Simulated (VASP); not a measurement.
# Mo (P-1) in VASP: a series of runs, part 2 of 2

VASP 6.6.1.

**3. Single point, PBEsol (the cell strained at random)**

Input file INCAR:

```
PREC = Accurate ; ENCUT = 520
EDIFF = 1E-7 ; ISMEAR = 0
SIGMA = 0.1 ; LREAL = F
LASPH = T ; NELM = 80
ALGO = Fast ; ISIF = 2
LWAVE = F ; LCHARG = F
GGA = PS ; NBANDS = 13
```

Input file KPOINTS:

```
regular mesh
0
Gamma
  16 16 16
```

Input file POSCAR:

```
Mo
1.0
   -1.6300224700      1.6630134700      1.6265662700
    1.5995136500     -1.6641445900      1.5971885700
    1.6175173100      1.6516394300     -1.6276973900
Mo
1
Direct
    0.0000000000      0.0000000000      0.0000000000
```

Potentials or basis: VASP PAW PBE potentials, release 64 (Mo_sv).

Run with:

```sh
$ cat potpaw_PBE.64/Mo_sv/POTCAR > POTCAR
$ mpirun -np 1 vasp_std > vasp.out
```

OUTCAR:

```text
PREC = Accurate
   ENCUT = 520
   EDIFF = 1E-7
   ISMEAR = 0
   LREAL = F
   LASPH = T
   NELM = 80
   ISIF = 2
   GGA = PS

 ion  position               nearest neighbor table
   1  0.000  0.000  0.000-

  LATTYP: Found a triclinic cell.
 ALAT       =     2.8069258026
 B/A-ratio  =     1.6071676848
 C/A-ratio  =     1.0072616044
 COS(alpha) =     0.0051672290
 COS(beta)  =     0.3479145247
 COS(gamma) =     0.8070846801

  Lattice vectors:

 A1 = (   1.5995136500,  -1.6641445900,   1.5971885700)
 A2 = (   3.1865221400,  -0.0136362800,   3.1932460200)
 A3 = (  -1.6175173100,  -1.6516394300,   1.6276973900)

Analysis of symmetry for initial positions (statically):
=====================================================================
 Subroutine PRICEL returns:
 Original cell was already a primitive cell.

 Routine SETGRP: Setting up the symmetry group for a
 triclinic supercell.

 Subroutine GETGRP returns: Found  2 space group operations
 (whereof  2 operations were pure point group operations)
 out of a pool of  2 trial point group operations.

The static configuration has the point symmetry S_2 .

[... 169 lines left out ...]
      1     -50.2043      2.00000
      2     -23.7005      2.00000
      3     -23.6826      2.00000
      4     -23.6535      2.00000
      5       4.0514      2.00000
      6       9.5732      2.00000
      7       9.8406      2.00000
      8      10.0008      2.00000
      9      12.2871      0.00000
     10      12.6566      0.00000
     11      25.3082      0.00000
     12      25.6658      0.00000
     13      25.9953      0.00000
[... 354 lines left out ...]
  band No.  band energies     occupation
      1     -50.1855      2.00000
      2     -23.8116      2.00000
      3     -23.6965      2.00000
      4     -23.6829      2.00000
      5       4.4956      2.00000
      6       9.4852      2.00000
      7       9.6881      2.00000
      8      10.3895      2.00000
      9      11.9966      0.00000
     10      12.6682      0.00000
     11      25.7965      0.00000
     12      26.2855      0.00000
     13      26.5507      0.00000

 [... further k-points ...]

------------------------ aborting loop because EDIFF is reached ----------------------------------------

  FORCE on cell =-STRESS in cart. coord.  units (eV):
  Direction    XX          YY          ZZ          XY          YZ          ZX
  --------------------------------------------------------------------------------------
  -------------------------------------------------------------------------------------
  Total       -2.3735641     -3.1568392     -2.4291333      0.0554687      0.0104117      0.1338793
  in kB     -221.2746441   -294.2951793   -226.4550582      5.1710478      0.9706305     12.4808458
  external PRESSURE =    -247.3416272 kB  Pullay stress =       0.0000000 kB

 VOLUME and BASIS-vectors are now :
 -----------------------------------------------------------------------------
  energy-cutoff  :      520.00
  volume of cell :       17.19
      direct lattice vectors                 reciprocal lattice vectors
    -1.630022470  1.663013470  1.626566270     0.004116336  0.301812147  0.310342138
     1.599513650 -1.664144590  1.597188570     0.313820579  0.001290816  0.313167659
     1.617517310  1.651639430 -1.627697390     0.312051944  0.302869033  0.003059450

 POSITION                                       TOTAL-FORCE (eV/Angst)
 -----------------------------------------------------------------------------------
      0.00000      0.00000      0.00000        -0.000000      0.000000      0.000000
 -----------------------------------------------------------------------------------
    total drift:                                0.000000      0.000000      0.000000

  FREE ENERGIE OF THE ION-ELECTRON SYSTEM (eV)
  ---------------------------------------------------
  free  energy   TOTEN  =       -11.6180715850 eV

  energy  without entropy=      -11.6148556794  energy(sigma->0) =      -11.61646363
```

OSZICAR:

```text
N       E                     dE             d eps       ncg     rms          rms(c)
DAV:   1     0.910429683032E+02    0.91043E+02   -0.79882E+03 53835   0.109E+03
DAV:   2    -0.113006640882E+02   -0.10234E+03   -0.98588E+02 61447   0.307E+02
DAV:   3    -0.124855308004E+02   -0.11849E+01   -0.11812E+01 59777   0.329E+01
DAV:   4    -0.124883046515E+02   -0.27739E-02   -0.27738E-02 59232   0.194E+00
DAV:   5    -0.124883236260E+02   -0.18974E-04   -0.18975E-04 60767   0.143E-01    0.129E+01
RMM:   6    -0.117138018576E+02    0.77452E+00   -0.95745E-01 53469   0.878E+00    0.310E+00
RMM:   7    -0.116231055337E+02    0.90696E-01   -0.22767E-01 54690   0.413E+00    0.139E+00
RMM:   8    -0.116186530680E+02    0.44525E-02   -0.13990E-02 58707   0.129E+00    0.190E-01
RMM:   9    -0.116180888040E+02    0.56426E-03   -0.14130E-03 59664   0.370E-01    0.389E-02
RMM:  10    -0.116180719728E+02    0.16831E-04   -0.28550E-04 60796   0.171E-01    0.447E-02
RMM:  11    -0.116180716288E+02    0.34400E-06   -0.25170E-05 60085   0.614E-02    0.465E-03
RMM:  12    -0.116180714189E+02    0.20998E-06   -0.38454E-06 61372   0.247E-02    0.264E-03
RMM:  13    -0.116180717121E+02   -0.29329E-06   -0.87998E-07 59678   0.120E-02    0.786E-04
RMM:  14    -0.116180715350E+02    0.17717E-06   -0.17962E-07 41849   0.542E-03    0.384E-04
RMM:  15    -0.116180715850E+02   -0.50019E-07   -0.40897E-08 32303   0.261E-03
   1 F= -.11618072E+02 E0= -.11616464E+02  d E =-.321591E-02
```

It took 4.9 min on 1 thread of Oxide Virtual Turin-like, shared host; peak memory 0.47 GiB.

Results:

```
Free energy            : -11.6181 eV
Pressure               : -24.7 GPa
Band gap on the k mesh : zero (bands 7 and 8 overlap by 4.38 eV)
```

Stress tensor (GPa, compression positive):
```
-22.13   0.52   1.25
  0.52 -29.43   0.10
  1.25   0.10 -22.65
```

Caveat: the cell differs from its parent crystal (the cell strained at random); the stress differs along the axes, from -29 to -22 GPa; the PAW data sets were made with another functional, which shifts forces and pressure a little.

**4. Single point, PBEsol (the cell strained at random)**

Input file INCAR:

```
SYSTEM = Mo
PREC = Accurate
ENCUT = 520
EDIFF = 1E-7
ISMEAR = 0
SIGMA = 0.1
LREAL = .FALSE.
LASPH = .TRUE.
NELM = 80
ALGO = Fast
ISIF = 2
LWAVE = .FALSE.
LCHARG = .FALSE.
GGA = PS
NBANDS = 13
```

Input file KPOINTS:

```
Automatic mesh
0
G
  16 16 16
  0 0 0
```

Input file POSCAR:

```
Mo
1.0
   -1.6405795900      1.6300538900      1.6231729100
    1.6423076900     -1.6335100900      1.6283572100
    1.6370291300      1.6299596300     -1.6266291100
Mo
1
Direct
    0.0000000000      0.0000000000      0.0000000000
```

Potentials or basis: VASP PAW PBE potentials, release 64 (Mo_sv).

Run with:

```sh
$ cat potpaw_PBE.64/Mo_sv/POTCAR > POTCAR
$ mpirun -np 1 vasp_std > vasp.out
```

OUTCAR:

```text
SYSTEM = Mo
   PREC = Accurate
   ENCUT = 520
   EDIFF = 1E-7
   ISMEAR = 0
   LREAL = .FALSE.
   LASPH = .TRUE.
   NELM = 80
   ISIF = 2
   GGA = PS

 ion  position               nearest neighbor table
   1  0.000  0.000  0.000-

  LATTYP: Found a triclinic cell.
 ALAT       =     8.0136831122
 B/A-ratio  =     0.3525804050
 C/A-ratio  =     0.5763914456
 COS(alpha) =     0.0052703674
 COS(beta)  =     0.2936189425
 COS(gamma) =     0.9429004025

  Lattice vectors:

[... 567 lines left out ...]
     13      26.2185      0.00000

 [... further k-points ...]

------------------------ aborting loop because EDIFF is reached ----------------------------------------

  FORCE on cell =-STRESS in cart. coord.  units (eV):
  Direction    XX          YY          ZZ          XY          YZ          ZX
  --------------------------------------------------------------------------------------
  -------------------------------------------------------------------------------------
  Total       -3.0231179     -2.8712061     -2.8042834      0.0153067      0.0148328     -0.0072904
  in kB     -278.6785762   -264.6749641   -258.5058654      1.4110129      1.3673240     -0.6720496
  external PRESSURE =    -267.2864686 kB  Pullay stress =       0.0000000 kB

 VOLUME and BASIS-vectors are now :
 -----------------------------------------------------------------------------
  energy-cutoff  :      520.00
  volume of cell :       17.38
      direct lattice vectors                 reciprocal lattice vectors
    -1.640579590  1.630053890  1.623172910     0.000170222  0.307073781  0.307873825
     1.642307690 -1.633510090  1.628357210     0.304778434  0.000657817  0.307386230
     1.637029130  1.629959630 -1.626629110     0.305272086  0.307079838  0.000164165

 POSITION                                       TOTAL-FORCE (eV/Angst)
 -----------------------------------------------------------------------------------
      0.00000      0.00000      0.00000         0.000000      0.000000      0.000000
 -----------------------------------------------------------------------------------
    total drift:                                0.000000      0.000000     -0.000000

  FREE ENERGIE OF THE ION-ELECTRON SYSTEM (eV)
  ---------------------------------------------------
  free  energy   TOTEN  =       -11.5951684152 eV

  energy  without entropy=      -11.5918451039  energy(sigma->0) =      -11.59350676
```

OSZICAR:

```text
N       E                     dE             d eps       ncg     rms          rms(c)
DAV:   1     0.906240487613E+02    0.90624E+02   -0.79653E+03 53749   0.109E+03
DAV:   2    -0.112882655920E+02   -0.10191E+03   -0.98189E+02 61712   0.306E+02
DAV:   3    -0.124750663596E+02   -0.11868E+01   -0.11829E+01 59532   0.328E+01
DAV:   4    -0.124778359191E+02   -0.27696E-02   -0.27695E-02 59577   0.194E+00
DAV:   5    -0.124778551628E+02   -0.19244E-04   -0.19242E-04 60267   0.143E-01    0.126E+01
RMM:   6    -0.116904129321E+02    0.78744E+00   -0.98207E-01 53466   0.886E+00    0.298E+00
RMM:   7    -0.116001994074E+02    0.90214E-01   -0.23038E-01 54622   0.413E+00    0.142E+00
RMM:   8    -0.115959002947E+02    0.42991E-02   -0.15103E-02 58084   0.133E+00    0.210E-01
RMM:   9    -0.115951916794E+02    0.70862E-03   -0.14999E-03 59362   0.378E-01    0.393E-02
RMM:  10    -0.115951710490E+02    0.20630E-04   -0.34208E-04 59954   0.183E-01    0.524E-02
RMM:  11    -0.115951683168E+02    0.27323E-05   -0.37507E-05 59475   0.724E-02    0.572E-03
RMM:  12    -0.115951682368E+02    0.79937E-07   -0.48080E-06 61105   0.280E-02    0.250E-03
RMM:  13    -0.115951687163E+02   -0.47946E-06   -0.13397E-06 59493   0.145E-02    0.213E-03
RMM:  14    -0.115951684119E+02    0.30433E-06   -0.29112E-07 45918   0.677E-03    0.487E-04
RMM:  15    -0.115951684152E+02   -0.32712E-08   -0.56938E-08 32187   0.292E-03
   1 F= -.11595168E+02 E0= -.11593507E+02  d E =-.332331E-02
```

Wall time 5.8 min (1 thread of Oxide Virtual Turin-like, shared host); peak memory 0.47 GiB.

What came out:

```yaml
Free_energy: -11.5952 eV
Pressure: -26.7 GPa
Band_gap_on_the_k_mesh: zero (bands 7 and 8 overlap by 4.53 eV)
```

Caveat: the cell differs from its parent crystal (the cell strained at random); the cell stands under tension; the PAW data sets were made with another functional, which shifts forces and pressure a little.

**5. The runs side by side**

| cell | further INCAR settings | gap on the mesh (eV) | pressure (GPa) |
| --- | --- | --- | --- |
| a = 2.822, b = 2.805, c = 2.801 Å, angles 109.4, 109.2, 109.6°, 1 atom | ALGO = Fast; EDIFF = 1e-06; NBANDS = 13 | none | -24.2 |
| a = 2.840, b = 2.807, c = 2.827 Å, angles 110.4, 108.4, 110.4°, 1 atom | ALGO = Fast; EDIFF = 1e-07; NBANDS = 13 | none | -24.7 |
| a = 2.825, b = 2.831 Å, angles 109.1, 109.5, 109.8°, 1 atom | ALGO = Fast; EDIFF = 1e-07; NBANDS = 13 | none | -26.7 |

Alike in all rows: task single point; level PBEsol; potentials or basis VASP PAW PBE potentials, release 64 (Mo_sv); no spin polarisation; k mesh 16 × 16 × 16; cutoff (eV) 520; smearing gaussian 0.1 eV.

Caveats: the PAW data sets were made with another functional, which shifts forces and pressure a little; the cell stands under tension (at least some runs); the stress differs along the axes, from -29 to -22 GPa (at least some runs).

Total energies depend on the potentials used, so only differences within one code and one set of settings carry meaning.
